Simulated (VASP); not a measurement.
# Zn2S in VASP: notebook

Zn2S is run at these levels: PBE, PBE+D3(BJ); tasks: single point, relaxation of cell and atoms.

Everything below comes from runs of VASP 6.6.1. Logs are shortened: lines on timing, memory, paths and dates and some standing lists are left out, and cuts for length are marked.

## (1) The cell of the first run

Symmetry: P6/mmm, No. 191, hexagonal system. The conventional cell has a = 4.487 Å, b = 4.487 Å, c = 2.852 Å, α = 90.00°, β = 90.00°, γ = 120.00°. Zn (site symmetry -6m2) has 5 Zn at 2.59 to 2.85 Å and 6 S at 2.96 Å within 3.4 Å. Within 3.8 Å of S (site symmetry 6/mmm) lie 2 S at 2.85 Å and 12 Zn at 2.96 Å.

## (2) Single point, PBE

INCAR reads:

```
PREC = Accurate ; ENCUT = 500
EDIFF = 1E-6 ; ISMEAR = 0
SIGMA = 0.1 ; LREAL = F
LASPH = T ; NELM = 120
ALGO = Normal ; ISIF = 2
LWAVE = F ; LCHARG = F
GGA = PE ; NBANDS = 22
GGA_COMPAT = F
```

KPOINTS reads:

```
regular mesh
0
Gamma
  6 6 6
```

POSCAR reads:

```
Zn2S
1.0
    4.4871664252      0.0000000000      0.0000000000
   -2.2435832126      3.8860001153      0.0000000000
    0.0000000000      0.0000000000      2.8524492948
Zn S
2 1
Direct
    0.3333333333      0.6666666667      0.5000000000
    0.6666666667      0.3333333333      0.5000000000
    0.0000000000      0.0000000000      0.0000000000
```

Potentials or basis: VASP PAW PBE potentials, release 64 (Zn, S).

The run is started by

```bash
$ cat potpaw_PBE.64/Zn/POTCAR potpaw_PBE.64/S/POTCAR > POTCAR
$ mpirun -np 1 vasp_std > vasp.out
```

OUTCAR:

```text
PREC = Accurate
   ENCUT = 500
   EDIFF = 1E-6
   ISMEAR = 0
   LREAL = F
   LASPH = T
   NELM = 120
   ISIF = 2
   GGA = PE

 ion  position               nearest neighbor table
   1  0.333  0.667  0.500-   2 2.59   2 2.59   2 2.59
   2  0.667  0.333  0.500-   1 2.59   1 2.59   1 2.59
   3  0.000  0.000  0.000-

  LATTYP: Found a hexagonal cell.
 ALAT       =     4.4871664252
 C/A-ratio  =     0.6356905505

  Lattice vectors:

 A1 = (   4.4871664252,   0.0000000000,   0.0000000000)
 A2 = (  -2.2435832126,   3.8860001153,   0.0000000000)
 A3 = (   0.0000000000,   0.0000000000,   2.8524492948)

Analysis of symmetry for initial positions (statically):
=====================================================================
 Subroutine PRICEL returns:
 Original cell was already a primitive cell.

 Routine SETGRP: Setting up the symmetry group for a
 hexagonal supercell.

 Subroutine GETGRP returns: Found 24 space group operations
 (whereof 24 operations were pure point group operations)
 out of a pool of 24 trial point group operations.

The static configuration has the point symmetry D_6h.

Analysis of symmetry for dynamics (positions and initial velocities):
=====================================================================
 Subroutine PRICEL returns:
 Original cell was already a primitive cell.

 Routine SETGRP: Setting up the symmetry group for a
 hexagonal supercell.

 Subroutine GETGRP returns: Found 24 space group operations
 (whereof 24 operations were pure point group operations)
 out of a pool of 24 trial point group operations.

The dynamic configuration has the point symmetry D_6h.

 Subroutine INISYM returns: Found 24 space group operations
 (whereof 24 operations are pure point group operations),
 and found     1 'primitive' translations

----------------------------------------------------------------------------------------

                                     Primitive cell

  volume of cell :      49.7385

  direct lattice vectors                    reciprocal lattice vectors
     4.487166425  0.000000000  0.000000000     0.222857792  0.128667006  0.000000000
    -2.243583213  3.886000115  0.000000000     0.000000000  0.257334012  0.000000000
     0.000000000  0.000000000  2.852449295     0.000000000  0.000000000  0.350575907
[... 76 lines left out ...]
 SYSTEM =  unknown system
   PREC   = accura    normal or accurate (medium, high low for compatibility)
   ISTART =      0    job   : 0-new  1-cont  2-samecut
   ICHARG =      2    charge: 1-file 2-atom 10-const
   ISPIN  =      1    spin polarized calculation?
   LNONCOLLINEAR =      F non collinear calculations
   LSORBIT =      F    spin-orbit coupling
   LASPH  =      T    aspherical Exc in radial PAW
   ENCUT  =  500.0 eV  36.75 Ry    6.06 a.u.   8.18  8.18  5.20*2*pi/ulx,y,z
   NELM   =    120;   NELMIN=  2; NELMDL= -5     # of ELM steps
   EDIFF  = 0.1E-05   stopping-criterion for ELM
   LREAL  =      F    real-space projection
   EDIFFG = 0.1E-04   stopping-criterion for IOM
   NSW    =      0    number of steps for IOM
   IBRION =     -1    ionic relax: 0-MD 1-quasi-New 2-CG
   NFREE  =      0    steps in history (QN), initial steepest desc. (CG)
   ISIF   =      2    stress and relaxation
   ISYM   =      2    0-nonsym 1-usesym 2-fastsym
   POTIM  = 0.5000    time-step for ionic-motion
   TEBEG  =    0.0;   TEEND  =   0.0 temperature during run
   PSTRESS=    0.0 pullay stress
   NELECT =      30.0000    total number of electrons
   NUPDOWN=      -1.0000    fix difference up-down
   EMIN   =  10.00;   EMAX   =-10.00  energy-range for DOS
   EFERMI =   0.00;   METHOD = LEGACY
   ISMEAR =     0;   SIGMA  =   0.10  broadening in eV -4-tet -1-fermi 0-gaus
   EFERMI_NEDOS =   21; number of points for ismear=-14 and -15
   IALGO  =     38    algorithm
   IMIX   =      4    mixing-type and parameters
     AMIX     =   0.40;   BMIX     =  1.00
     AMIX_MAG =   1.60;   BMIX_MAG =  1.00
  volume/ion in A,a.u.               =      16.58       111.88
  Fermi-wavevector in a.u.,A,eV,Ry     =   1.383198  2.613865 26.031157  1.913236
  Thomas-Fermi vector in A             =   2.507818
   LORBIT       =      0    0 simple, 1 ext, 2 COOP (PROOUT), +10 PAW based schemes
   GGA     = PE    functional components
   LHFCALC =     F    Hartree Fock is set to
   AEXX    =    0.0000 exact exchange contribution
   IVDW    =     0    specifies the selected vdW correction
   LEPSILON=     F    determine dielectric tensor
   LRPA    =     F    only Hartree local field effects (RPA)
 non-spin polarized calculation
 Gauss-broadening in eV      SIGMA  =   0.10
  energy-cutoff  :      500.00
  volume of cell :       49.74
 maximum number of plane-waves:      1286
 NGX is ok and might be reduce to    36
   NGX = 17   NGY = 17   NGZ = 11

 number of electron      29.9999975 magnetization

 Free energy of the ion-electron system (eV)
  ---------------------------------------------------
  ext. energy  EPLUGINS =         0.00000000
  ---------------------------------------------------
  free energy    TOTEN  =        -5.10875659 eV

  energy without entropy =       -5.09835927  energy(sigma->0) =       -5.10355793

 E-fermi :   3.9843     XC(G=0): -11.0118

 val. band max:        3.9478894534   @ k =   0.1667   0.0000   0.1667
 cond. band min:       4.1071389749   @ k =   0.0000   0.0000   0.5000
 fundamental gap:      0.1592495216
 Fermi energy:         3.9843153496

 k-point     1 :       0.0000    0.0000    0.0000
  band No.  band energies     occupation
      1     -10.2719      2.00000
      2      -3.6137      2.00000
      3      -3.4057      2.00000
      4      -3.4057      2.00000
      5      -3.2878      2.00000
      6      -3.2878      2.00000
[... 589 lines left out ...]
     21      12.9266      0.00000
     22      13.3799      0.00000

 [... further k-points ...]
[... 5 lines left out ...]
  --------------------------------------------------------------------------------------
  -------------------------------------------------------------------------------------
  Total        0.7818134      0.7818134      0.9410850      0.0000000      0.0000000      0.0000000
  in kB       25.1837701     25.1837701     30.3142280      0.0000000      0.0000000      0.0000000
  external PRESSURE =      26.8939227 kB  Pullay stress =       0.0000000 kB

 VOLUME and BASIS-vectors are now :
 -----------------------------------------------------------------------------
  energy-cutoff  :      500.00
  volume of cell :       49.74
      direct lattice vectors                 reciprocal lattice vectors
     4.487166425  0.000000000  0.000000000     0.222857792  0.128667006  0.000000000
    -2.243583213  3.886000115  0.000000000     0.000000000  0.257334012  0.000000000
     0.000000000  0.000000000  2.852449295     0.000000000  0.000000000  0.350575907

 POSITION                                       TOTAL-FORCE (eV/Angst)
 -----------------------------------------------------------------------------------
     -0.00000      2.59067      1.42622         0.000000      0.000000      0.000000
      2.24358      1.29533      1.42622        -0.000000      0.000000     -0.000000
      0.00000      0.00000      0.00000         0.000000      0.000000     -0.000000
 -----------------------------------------------------------------------------------
    total drift:                                0.000000      0.000000     -0.000000

  FREE ENERGIE OF THE ION-ELECTRON SYSTEM (eV)
  ---------------------------------------------------
  free  energy   TOTEN  =        -5.1087565936 eV

  energy  without entropy=       -5.0983592653  energy(sigma->0) =       -5.10355793
```

stdout:

```text
POSCAR found type information on POSCAR ZnS
 POSCAR found :  2 types and       3 ions
 scaLAPACK will be used
 LDA part: xc-table for (Slater+PW92), standard interpolation
 POSCAR, INCAR and KPOINTS ok, starting setup
 FFT: planning ... GRIDC
 FFT: planning ... GRID_SOFT
 FFT: planning ... GRID
 WAVECAR not read
 entering main loop
```

Run time: 28 s. Hardware: 1 thread of Intel Xeon 8259CL, shared host; peak memory 0.18 GiB.

What came out:

```yaml
Free_energy: -5.1088 eV
Pressure: 2.7 GPa
Band_gap_on_the_k_mesh: zero (bands 15 and 16 overlap by 2.78 eV)
```

Stress tensor (GPa, compression positive):
```
2.52 0.00 0.00
0.00 2.52 0.00
0.00 0.00 3.03
```

Caveat: the k points lie up to 0.37 Å⁻¹ apart, too coarse for converged energies and pressures of a metal.

## (3) Single point, PBE

This run uses another cell than the first one, of 15.93 Å³/atom.

INCAR reads:

```
  PREC = Accurate
  ENCUT = 500
  EDIFF = 1E-6
  ISMEAR = 0
  SIGMA = 0.1
  LREAL = F
  LASPH = T
  NELM = 120
  ALGO = Normal
  ISIF = 2
  LWAVE = F
  LCHARG = T
  GGA = PE
  LELF = T
  LVHAR = T
  NBANDS = 22
  GGA_COMPAT = F
```

KPOINTS is that of step 2.

POSCAR reads:

```
Zn2S
1.0
    4.2533237215      0.0000000000      0.0000000000
   -2.1266618608      3.6834863934      0.0000000000
    0.0000000000      0.0000000000      3.0501599947
Zn S
2 1
Direct
    0.3333333333      0.6666666667      0.4783000000
    0.6666666667      0.3333333333      0.5217000000
    0.0000000000      0.0000000000      0.0000000000
```

Potentials or basis: VASP PAW PBE potentials, release 64 (Zn, S).

The run is started by

```bash
$ cat potpaw_PBE.64/Zn/POTCAR potpaw_PBE.64/S/POTCAR > POTCAR
$ mpirun -np 1 vasp_std > vasp.out
```

It took 33 s on 1 thread of Intel Xeon 8259CL, shared host; peak memory 0.18 GiB.

It converged, with:

* Free energy: -5.1328 eV
* Pressure: 7.4 GPa
* Largest force: 0.158 eV/Å
* Band gap on the k mesh: zero (bands 15 and 16 overlap by 3.62 eV)

Forces on the atoms (eV/Å):
```
Zn   0.000  0.000 -0.158
Zn   0.000  0.000  0.158
S    0.000  0.000  0.000
```

Stress tensor (GPa, compression positive):
```
 5.53  0.00  0.00
 0.00  5.53  0.00
 0.00  0.00 11.27
```

Levels at points of the mesh, in eV from the Fermi level:
```tsv
k point	band 11	band 12	band 13	band 14	band 15	band 16	band 17	band 18	band 19	band 20
(0.00, 0.00, 0.00)	-6.84	-4.68	-2.89	-2.89	-0.37	1.15	1.15	3.04	6.71	9.61
(0.50, 0.00, 0.00)	-6.75	-6.43	-4.57	-2.65	0.17	2.36	5.15	5.84	8.00	8.42
(0.00, 0.00, 0.50)	-6.66	-6.08	-1.84	-1.84	0.04	0.53	4.34	4.34	5.29	5.29
(0.50, 0.00, 0.50)	-6.62	-5.48	-4.36	-2.97	-1.95	1.35	1.51	1.57	5.29	10.58
```

Caveat: the cell stands under pressure.

[end of part 1 of 2]
